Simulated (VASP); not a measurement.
A run of VASP 6.6.1:

Contents of INCAR:

```
PREC = Accurate
ENCUT = 500
EDIFF = 1E-6
ISMEAR = 0
SIGMA = 0.02
LREAL = F
LASPH = T
NELM = 120
ALGO = Normal
ISIF = 2
LWAVE = F
LCHARG = F
GGA = PS
NBANDS = 30
GGA_COMPAT = F
```

The input KPOINTS:

```
regular mesh
0
Gamma
  4 4 4
```

The input POSCAR:

```
CsSnBr3
1.0
    5.7627698348      0.0000000000      0.0000000000
    0.0000000000      5.7627698348      0.0000000000
    0.0000000000      0.0000000000      5.7627698348
Cs Sn Br
1 1 3
Direct
    0.0000000000      0.0000000000      0.0000000000
    0.5000000000      0.5000000000      0.5000000000
    0.5000000000      0.0000000000      0.5000000000
    0.5000000000      0.5000000000      0.0000000000
    0.0000000000      0.5000000000      0.5000000000
```

Potentials or basis: VASP PAW PBE potentials, release 64 (Cs_sv, Sn_d, Br).

Launch:

```bash
$ cat potpaw_PBE.64/Cs_sv/POTCAR potpaw_PBE.64/Sn_d/POTCAR potpaw_PBE.64/Br/POTCAR > POTCAR
$ mpirun -np 1 vasp_std > vasp.out
```

Hardware: 1 thread of Intel(R) Xeon(R) Platinum 8488C (Sapphire Rapids), on a shared host.

Q: Estimate the wall time of this run.

A: Wall time 39 s on 1 thread of Intel(R) Xeon(R) Platinum 8488C (Sapphire Rapids), on a shared host, peak memory 0.28 GiB. Counts: scf iterations 13, k points 10.
